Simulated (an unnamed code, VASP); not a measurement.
Ti3H2 in VASP and in the unnamed code

```
Ti H
1.0
     2.92994    0.00000    0.00000
    -1.46497    2.53740    0.00000
     0.00000    0.00000    7.23310
Ti H
3 2
Direct
  0.00000 0.00000 0.00000
  0.33333 0.66667 0.66006
  0.66667 0.33333 0.33994
  0.33333 0.66667 0.16552
  0.66667 0.33333 0.83448
```

Alike in both runs: functional r2SCAN; k mesh 12 × 12 × 6; occupations gaussian, width 0.1 eV; no spin polarisation.

The unnamed code relaxed the structure, and its values are those at the end. VASP's run is a single point on that final structure, the one shown.

|  | VASP | unnamed code |
| --- | --- | --- |
| version | VASP 6.6.1 | unnamed code |
| potentials or method | VASP PAW PBE potentials, release 64 (Ti_sv, H) | scalar-relativistic, plane waves, PAW |
| plane-wave cutoff (eV) | 520 | 500 |
| valence electrons in the cell | 38 | 38 |

The unnamed code gave:

```
gap on the k mesh at the Fermi level (eV) : none
pressure (GPa)                            : 0.0
rms of the force components (eV/Å)        : 0.000
```

Question: Which values does VASP return?

Answer: gap on the k mesh at the Fermi level (eV): none; pressure (GPa): 0.6; rms of the force components (eV/Å): 0.005.

VASP's potentials were made for PBE, not for r2SCAN. A gap of «none» marks a metal or a gap that the smearing closes.

How long it took:

|  | VASP | unnamed code |
| --- | --- | --- |
| wall time | not given | 59 s |
| run on | 1 core | 1 thread |
| processor | AMD EPYC 9R45 (Zen 5) | Arm Neoverse V2 |
| launch command | `mpirun -np 1 vasp_std > vasp.out` | `dft run input.yaml --threads 1 --pin off --max-ram 2560MiB --backend cpu --events-out ev --progress --plain --runs-dir out` |

Each run was timed once on a shared host, so it is rough. The unnamed code's time covers its whole relaxation, of 4 steps. The unnamed code was a development build. These times show the scale of the cost.
